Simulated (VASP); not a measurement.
# Lu (Fd-3m) in VASP: single point with PBEsol

Aim: the single point of Lu with PBEsol.

Program: VASP 6.6.1. These are calculated values, not measurements. Logs are shortened: lines on timing, memory, paths and dates and some standing lists are left out, and cuts for length are marked.

## (1) The cell of the first run

Symmetry: Fd-3m, No. 227, cubic system. Conventional cell: a = 7.178 Å, b = 7.178 Å, c = 7.178 Å, α = 90.00°, β = 90.00°, γ = 90.00°. Lu (site symmetry -43m) has 4 Lu at 3.11 Å within 4.1 Å.

This isn't the form of Lu at room conditions, which is hcp.

## (2) Single point, PBEsol

File INCAR:

```
SYSTEM = Lu
ALGO = Normal
EDIFF = 1E-6
ENCUT = 600
GGA = PS
GGA_COMPAT = .False.
ISIF = 2
ISMEAR = 1
LASPH = .True.
LCHARG = .False.
LREAL = .False.
LWAVE = .False.
NBANDS = 32
NELM = 120
PREC = Accurate
SIGMA = 0.1
```

File KPOINTS:

```
k-points
0
Gamma
  6 6 6
  0 0 0
```

File POSCAR:

```
Lu
1.0
    0.0000000000      3.5887725954      3.5887725954
    3.5887725954      0.0000000000      3.5887725954
    3.5887725954      3.5887725954      0.0000000000
Lu
2
Direct
    0.0000000000      0.0000000000      0.0000000000
    0.2500000000      0.2500000000      0.2500000000
```

Potentials or basis: VASP PAW PBE potentials, release 64 (Lu).

Run with:

```
$ cat potpaw_PBE.64/Lu/POTCAR > POTCAR
$ mpirun -np 1 vasp_std > vasp.out
```

OUTCAR:

```text
SYSTEM = Lu
   EDIFF = 1E-6
   ENCUT = 600
   GGA = PS
   ISIF = 2
   ISMEAR = 1
   LASPH = .True.
   LREAL = .False.
   NELM = 120
   PREC = Accurate

 ion  position               nearest neighbor table
   1  0.000  0.000  0.000-   2 3.11   2 3.11   2 3.11   2 3.11
   2  0.250  0.250  0.250-   1 3.11   1 3.11   1 3.11   1 3.11

  LATTYP: Found a face centered cubic cell.
 ALAT       =     7.1775451908

  Lattice vectors:

 A1 = (   0.0000000000,   3.5887725954,   3.5887725954)
 A2 = (   3.5887725954,   0.0000000000,   3.5887725954)
 A3 = (   3.5887725954,   3.5887725954,   0.0000000000)

Analysis of symmetry for initial positions (statically):
=====================================================================
 Subroutine PRICEL returns:
 Original cell was already a primitive cell.

 Routine SETGRP: Setting up the symmetry group for a
 face centered cubic supercell.

 Subroutine GETGRP returns: Found 48 space group operations
 (whereof 24 operations were pure point group operations)
 out of a pool of 48 trial point group operations.

The static configuration has the point symmetry T_d .
 The point group associated with its full space group is O_h .

Analysis of symmetry for dynamics (positions and initial velocities):
=====================================================================
 Subroutine PRICEL returns:
 Original cell was already a primitive cell.

 Routine SETGRP: Setting up the symmetry group for a
 face centered cubic supercell.

 Subroutine GETGRP returns: Found 48 space group operations
 (whereof 24 operations were pure point group operations)
 out of a pool of 48 trial point group operations.

The dynamic configuration has the point symmetry T_d .
 The point group associated with its full space group is O_h .

 Subroutine INISYM returns: Found 48 space group operations
 (whereof 24 operations are pure point group operations),
 and found     1 'primitive' translations

----------------------------------------------------------------------------------------

                                     Primitive cell

  volume of cell :      92.4417

  direct lattice vectors                    reciprocal lattice vectors
     0.000000000  3.588772595  3.588772595    -0.139323400  0.139323400  0.139323400
     3.588772595  0.000000000  3.588772595     0.139323400 -0.139323400  0.139323400
     3.588772595  3.588772595  0.000000000     0.139323400  0.139323400 -0.139323400

  length of vectors
     5.075290877  5.075290877  5.075290877     0.241315208  0.241315208  0.241315208

  position of ions in fractional coordinates (direct lattice)
     0.000000000  0.000000000  0.000000000
     0.250000000  0.250000000  0.250000000

  ion indices of the primitive-cell ions
   primitive index   ion index
                 1           1
                 2           2

----------------------------------------------------------------------------------------

 KPOINTS: k-points

Automatic generation of k-mesh.
 Grid dimensions read from file:
 generate k-points for:    6    6    6

 Generating k-lattice:

  Cartesian coordinates                     Fractional coordinates (reciprocal lattice)
    -0.023220567  0.023220567  0.023220567     0.166666667  0.000000000  0.000000000
     0.023220567 -0.023220567  0.023220567     0.000000000  0.166666667  0.000000000
     0.023220567  0.023220567 -0.023220567     0.000000000  0.000000000  0.166666667

  Length of vectors
     0.040219201  0.040219201  0.040219201

  Shift w.r.t. Gamma in fractional coordinates (k-lattice)
     0.000000000  0.000000000  0.000000000

 Subroutine IBZKPT returns following result:
 ===========================================

 Found     16 irreducible k-points:

 Following reciprocal coordinates:
            Coordinates               Weight
  0.000000  0.000000  0.000000      1.000000
  0.166667  0.000000  0.000000      8.000000
  0.333333  0.000000  0.000000      8.000000
  0.500000  0.000000  0.000000      4.000000
  0.166667  0.166667  0.000000      6.000000
  0.333333  0.166667  0.000000     24.000000
[... 8 lines left out ...]
 -0.333333  0.333333  0.166667     24.000000
 -0.333333  0.500000  0.166667     12.000000
   k-points           NKPTS =     16   k-points in BZ     NKDIM =     16   number of bands    NBANDS=     32
   number of dos      NEDOS =    301   number of ions     NIONS =      2
   total plane-waves  NPLWV =  74088
   dimension x,y,z NGX =    42 NGY =   42 NGZ =   42
   dimension x,y,z NGXF=    84 NGYF=   84 NGZF=   84
   ions per type =               2
   NGX,Y,Z   is equivalent  to a cutoff of  13.76, 13.76, 13.76 a.u.
   NGXF,Y,Z  is equivalent  to a cutoff of  27.51, 27.51, 27.51 a.u.
 SYSTEM =  Lu
   PREC   = accura    normal or accurate (medium, high low for compatibility)
   ISTART =      0    job   : 0-new  1-cont  2-samecut
   ICHARG =      2    charge: 1-file 2-atom 10-const
   ISPIN  =      1    spin polarized calculation?
   LNONCOLLINEAR =      F non collinear calculations
   LSORBIT =      F    spin-orbit coupling
   LASPH  =      T    aspherical Exc in radial PAW
   ENCUT  =  600.0 eV  44.10 Ry    6.64 a.u.  10.14 10.14 10.14*2*pi/ulx,y,z
   NELM   =    120;   NELMIN=  2; NELMDL= -5     # of ELM steps
   EDIFF  = 0.1E-05   stopping-criterion for ELM
   LREAL  =      F    real-space projection
   EDIFFG = 0.1E-04   stopping-criterion for IOM
   NSW    =      0    number of steps for IOM
   IBRION =     -1    ionic relax: 0-MD 1-quasi-New 2-CG
   NFREE  =      0    steps in history (QN), initial steepest desc. (CG)
   ISIF   =      2    stress and relaxation
   ISYM   =      2    0-nonsym 1-usesym 2-fastsym
   POTIM  = 0.5000    time-step for ionic-motion
   TEBEG  =    0.0;   TEEND  =   0.0 temperature during run
   PSTRESS=    0.0 pullay stress
   NELECT =      50.0000    total number of electrons
   NUPDOWN=      -1.0000    fix difference up-down
   EMIN   =  10.00;   EMAX   =-10.00  energy-range for DOS
   EFERMI =   0.00;   METHOD = LEGACY
   ISMEAR =     1;   SIGMA  =   0.10  broadening in eV -4-tet -1-fermi 0-gaus
   EFERMI_NEDOS =   21; number of points for ismear=-14 and -15
   IALGO  =     38    algorithm
   IMIX   =      4    mixing-type and parameters
     AMIX     =   0.40;   BMIX     =  1.00
     AMIX_MAG =   1.60;   BMIX_MAG =  1.00
  volume/ion in A,a.u.               =      46.22       311.91
  Fermi-wavevector in a.u.,A,eV,Ry     =   1.333856  2.520622 24.207096  1.779171
  Thomas-Fermi vector in A             =   2.462682
   LORBIT       =      0    0 simple, 1 ext, 2 COOP (PROOUT), +10 PAW based schemes
   GGA     = PS    functional components
   LHFCALC =     F    Hartree Fock is set to
   AEXX    =    0.0000 exact exchange contribution
   IVDW    =     0    specifies the selected vdW correction
   LEPSILON=     F    determine dielectric tensor
   LRPA    =     F    only Hartree local field effects (RPA)
 non-spin polarized calculation
 Methfessel and Paxton  Order N= 1 SIGMA  =   0.10
  energy-cutoff  :      600.00
  volume of cell :       92.44
 maximum number of plane-waves:      3119
 NGX is ok and might be reduce to    42

 number of electron      50.0000002 magnetization

 Free energy of the ion-electron system (eV)
  ---------------------------------------------------
  ext. energy  EPLUGINS =         0.00000000
  ---------------------------------------------------
  free energy    TOTEN  =        -5.66652599 eV

  energy without entropy =       -5.65984034  energy(sigma->0) =       -5.66429744

 E-fermi :   0.0944     XC(G=0):  -8.5529

 val. band max:        0.0870453527   @ k =   0.5000   0.3333   0.1667
 cond. band min:       0.1008323030   @ k =  -0.3333   0.1667   0.0000
 fundamental gap:      0.0137869503
 Fermi energy:         0.0943944399

 k-point     1 :       0.0000    0.0000    0.0000
  band No.  band energies     occupation
      1     -57.0154      2.00000
      2     -56.9387      2.00000
      3     -27.7913      2.00000
      4     -27.7913      2.00000
      5     -27.7913      2.00000
      6     -27.4397      2.00000
[... 24 lines left out ...]
     31       2.0681     -0.00000
     32       5.3221      0.00000

 k-point     2 :       0.1667    0.0000    0.0000
  band No.  band energies     occupation
      1     -57.0117      2.00000
      2     -56.9425      2.00000
      3     -27.8009      2.00000
      4     -27.8009      2.00000
      5     -27.7883      2.00000
      6     -27.4445      2.00000
[... 24 lines left out ...]
     31       2.0751     -0.00000
     32       5.2230      0.00000

 k-point     3 :       0.3333    0.0000    0.0000
  band No.  band energies     occupation
      1     -57.0025      2.00000
      2     -56.9517      2.00000
      3     -27.8187      2.00000
      4     -27.8187      2.00000
      5     -27.7825      2.00000
      6     -27.4538      2.00000
[... 24 lines left out ...]
     31       2.4197      0.00000
     32       4.8857      0.00000

 k-point     4 :       0.5000    0.0000    0.0000
  band No.  band energies     occupation
      1     -56.9963      2.00000
      2     -56.9579      2.00000
      3     -27.8270      2.00000
      4     -27.8270      2.00000
      5     -27.7797      2.00000
      6     -27.4584      2.00000
[... 24 lines left out ...]
     31       2.8491      0.00000
     32       4.2277      0.00000

 k-point     5 :       0.1667    0.1667    0.0000
  band No.  band energies     occupation
      1     -57.0103      2.00000
      2     -56.9439      2.00000
      3     -27.8117      2.00000
      4     -27.8117      2.00000
      5     -27.7689      2.00000
      6     -27.4648      2.00000
[... 24 lines left out ...]
     31       2.0701     -0.00000
     32       4.8506      0.00000

 k-point     6 :       0.3333    0.1667    0.0000
  band No.  band energies     occupation
      1     -57.0025      2.00000
      2     -56.9517      2.00000
      3     -27.8322      2.00000
      4     -27.8294      2.00000
      5     -27.7480      2.00000
      6     -27.4880      2.00000
[... 24 lines left out ...]
     31       2.3529      0.00000
     32       4.3457      0.00000

 k-point     7 :       0.5000    0.1667    0.0000
  band No.  band energies     occupation
      1     -56.9937      2.00000
      2     -56.9605      2.00000
      3     -27.8503      2.00000
      4     -27.8365      2.00000
      5     -27.7346      2.00000
      6     -27.5026      2.00000
[... 24 lines left out ...]
     31       2.7453      0.00000
     32       4.2041      0.00000

 k-point     8 :      -0.3333    0.1667    0.0000
  band No.  band energies     occupation
      1     -56.9963      2.00000
      2     -56.9579      2.00000
      3     -27.8504      2.00000
      4     -27.8270      2.00000
      5     -27.7434      2.00000
      6     -27.4932      2.00000
[... 24 lines left out ...]
     31       2.7820      0.00000
     32       3.8351      0.00000

 k-point     9 :      -0.1667    0.1667    0.0000
  band No.  band energies     occupation
      1     -57.0059      2.00000
      2     -56.9483      2.00000
      3     -27.8290      2.00000
      4     -27.8091      2.00000
      5     -27.7685      2.00000
      6     -27.4661      2.00000
[... 24 lines left out ...]
     31       2.2225      0.00000
     32       4.5815      0.00000

 k-point    10 :       0.3333    0.3333    0.0000
  band No.  band energies     occupation
      1     -56.9963      2.00000
      2     -56.9579      2.00000
      3     -27.8471      2.00000
      4     -27.8471      2.00000
      5     -27.7070      2.00000
      6     -27.5318      2.00000
[... 24 lines left out ...]
     31       2.2878      0.00000
     32       3.7271      0.00000

 k-point    11 :       0.5000    0.3333    0.0000
  band No.  band energies     occupation
      1     -56.9867      2.00000
      2     -56.9675      2.00000
      3     -27.8628      2.00000
      4     -27.8544      2.00000
      5     -27.6710      2.00000
      6     -27.5686      2.00000
[... 24 lines left out ...]
     31       2.5727      0.00000
     32       3.5894      0.00000

 k-point    12 :      -0.3333    0.3333    0.0000
  band No.  band energies     occupation
      1     -56.9867      2.00000
      2     -56.9675      2.00000
      3     -27.8689      2.00000
      4     -27.8449      2.00000
      5     -27.6857      2.00000
      6     -27.5524      2.00000
[... 24 lines left out ...]
     31       2.7617      0.00000
     32       3.5562      0.00000

 k-point    13 :       0.5000    0.5000    0.0000
  band No.  band energies     occupation
      1     -56.9771      2.00000
      2     -56.9771      2.00000
      3     -27.8629      2.00000
      4     -27.8629      2.00000
      5     -27.6207      2.00000
      6     -27.6207      2.00000
[... 24 lines left out ...]
     31       2.6422      0.00000
     32       2.6422      0.00000

 k-point    14 :       0.5000    0.3333    0.1667
  band No.  band energies     occupation
      1     -56.9937      2.00000
      2     -56.9605      2.00000
      3     -27.8567      2.00000
      4     -27.8409      2.00000
      5     -27.7100      2.00000
      6     -27.5276      2.00000
[... 24 lines left out ...]
     31       2.7873      0.00000
     32       3.6105      0.00000

 k-point    15 :      -0.3333    0.3333    0.1667
  band No.  band energies     occupation
      1     -56.9867      2.00000
      2     -56.9675      2.00000
      3     -27.8657      2.00000
      4     -27.8491      2.00000
      5     -27.6834      2.00000
      6     -27.5546      2.00000
[... 24 lines left out ...]
     31       2.9341      0.00000
     32       3.8898      0.00000

 k-point    16 :      -0.3333    0.5000    0.1667
  band No.  band energies     occupation
      1     -56.9771      2.00000
      2     -56.9771      2.00000
      3     -27.8635      2.00000
      4     -27.8635      2.00000
      5     -27.6196      2.00000
      6     -27.6196      2.00000
[... 24 lines left out ...]
     31       3.4441      0.00000
     32       3.4441      0.00000

------------------------ aborting loop because EDIFF is reached ----------------------------------------

  FORCE on cell =-STRESS in cart. coord.  units (eV):
  Direction    XX          YY          ZZ          XY          YZ          ZX
  --------------------------------------------------------------------------------------
  -------------------------------------------------------------------------------------
  Total       -0.0281478     -0.0281478     -0.0281478      0.0000000      0.0000000      0.0000000
  in kB       -0.4878507     -0.4878507     -0.4878507      0.0000000      0.0000000      0.0000000
  external PRESSURE =      -0.4878507 kB  Pullay stress =       0.0000000 kB

 VOLUME and BASIS-vectors are now :
 -----------------------------------------------------------------------------
  energy-cutoff  :      600.00
  volume of cell :       92.44
      direct lattice vectors                 reciprocal lattice vectors
     0.000000000  3.588772595  3.588772595    -0.139323400  0.139323400  0.139323400
     3.588772595  0.000000000  3.588772595     0.139323400 -0.139323400  0.139323400
     3.588772595  3.588772595  0.000000000     0.139323400  0.139323400 -0.139323400

 POSITION                                       TOTAL-FORCE (eV/Angst)
 -----------------------------------------------------------------------------------
      0.00000      0.00000      0.00000         0.000000      0.000000      0.000000
      1.79439      1.79439      1.79439        -0.000000     -0.000000     -0.000000
 -----------------------------------------------------------------------------------
    total drift:                               -0.000000     -0.000000     -0.000000

  FREE ENERGIE OF THE ION-ELECTRON SYSTEM (eV)
  ---------------------------------------------------
  free  energy   TOTEN  =        -5.6665259885 eV

  energy  without entropy=       -5.6598403368  energy(sigma->0) =       -5.66429744
```

It took 70 s on 1 thread of Intel Xeon (Emerald Rapids), shared host; peak memory 0.27 GiB.

What came out:

| Item | Value |
| --- | --- |
| Free energy | -5.6665 eV |
| Pressure | 0.0 GPa |
| Band gap on the k mesh | zero (bands 25 and 26 overlap by 1.21 eV) |

Caveat: the PAW data sets were made with another functional, which shifts forces and pressure a little; spin-orbit coupling is left out, which moves the levels of the heavy elements.
